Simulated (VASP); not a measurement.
A run of VASP 6.6.1 is set up as follows.

The input INCAR:

```
PREC = Accurate
ENCUT = 520
EDIFF = 1E-7
ISMEAR = 0
SIGMA = 0.15
LREAL = False
LASPH = True
NELM = 100
ALGO = Fast
ISIF = 2
LWAVE = False
LCHARG = False
NBANDS = 54
KPAR = 4
```

File KPOINTS:

```
Automatic mesh
0
Gamma
  12 12 12
```

File POSCAR:

```
Cu
1.0
   -2.8855866400     -2.8855866400      2.7521629000
    2.8855866400      2.8855866400      2.7521629000
   -2.8855866400      2.8855866400     -2.7521629000
Cu
8
Direct
    0.4938034182      0.0220666472      0.4804310465
    0.0086742603      0.0108252276      0.5200751830
    0.5048568230     -0.0108917377      0.0028518884
    0.0352743973      0.0283757468     -0.0087408180
    0.5125957406      0.4972991936      0.5286758827
   -0.0002533726      0.4870898560      0.4981135411
    0.4604590713      0.4598048234     -0.0013327992
   -0.0154103381      0.5054302432     -0.0200739245
```

Potentials or basis: VASP PAW LDA potentials, release 64 (Cu).

Command:

```bash
$ cat potpaw_LDA.64/Cu/POTCAR > POTCAR
$ mpirun -np 4 vasp_std > vasp.out
```

Question: Predict the band gap on the k mesh.

Answer: Zero (bands 44 and 45 overlap by 2.03 eV).

Question: Estimate the pressure.

Answer: -2.9 GPa.

Question: Predict the largest force.

Answer: 1.974 eV/Å.

Forces on the atoms (eV/Å):
```
Cu  -1.098 -0.615 -1.266
Cu   1.282 -1.480 -0.251
Cu  -0.012 -1.001  0.496
Cu  -0.399  0.949 -1.665
Cu   0.735  0.899  0.840
Cu   0.443 -0.070  0.612
Cu  -0.708  0.689  1.583
Cu  -0.243  0.629 -0.349
```

Caveat: the cell differs from its parent crystal (atoms moved at random); forces of over 1 eV/Å act on the atoms, so gaps and moduli don't describe the material at rest.

Timing: the LDA single point behind this (8 atoms in its input) needed 23 min (wall time) on 4 MPI ranks of Intel Xeon 6975P-C (Granite Rapids). The host was shared with other jobs, which can slow a run.
